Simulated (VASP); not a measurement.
Input of a VASP 6.6.1 run:

File INCAR:

```
SYSTEM = Lu
ALGO = Normal
EDIFF = 1E-6
ENCUT = 520
GGA = PE
ISIF = 2
ISMEAR = 1
LASPH = .TRUE.
LCHARG = .FALSE.
LREAL = .FALSE.
LWAVE = .FALSE.
NBANDS = 32
NELM = 80
PREC = Accurate
SIGMA = 0.1
```

The input KPOINTS:

```
k-points
0
G
  8 8 5
  0 0 0
```

Contents of POSCAR:

```
Lu
1.0
    3.5055747592      0.0000000000      0.0000000000
   -1.7527873796      3.0359167964      0.0000000000
    0.0000000000      0.0000000000      5.4799304844
Lu
2
Direct
    0.3333333333      0.6666666667      0.2500000000
    0.6666666667      0.3333333333      0.7500000000
```

Potentials or basis: VASP PAW PBE potentials, release 64 (Lu).

Run with:

```bash
$ cat potpaw_PBE.64/Lu/POTCAR > POTCAR
$ mpirun -np 1 vasp_std > vasp.out
```

Q: Estimate the pressure.

A: 0.4 GPa.

Q: What does it give for the band gap on the k mesh?

A: Zero (bands 25 and 26 overlap by 1.53 eV).

Stress tensor (GPa, compression positive):
```
0.36 0.00 0.00
0.00 0.36 0.00
0.00 0.00 0.49
```

Caveat: spin-orbit coupling is left out, which moves the levels of the heavy elements.

The PBE single point behind this (2 atoms in its input) needed 88 s of wall time on one MPI rank of Intel Xeon Platinum 8259CL (Skylake/Cascade Lake). The host was shared with other jobs, which can slow a run.
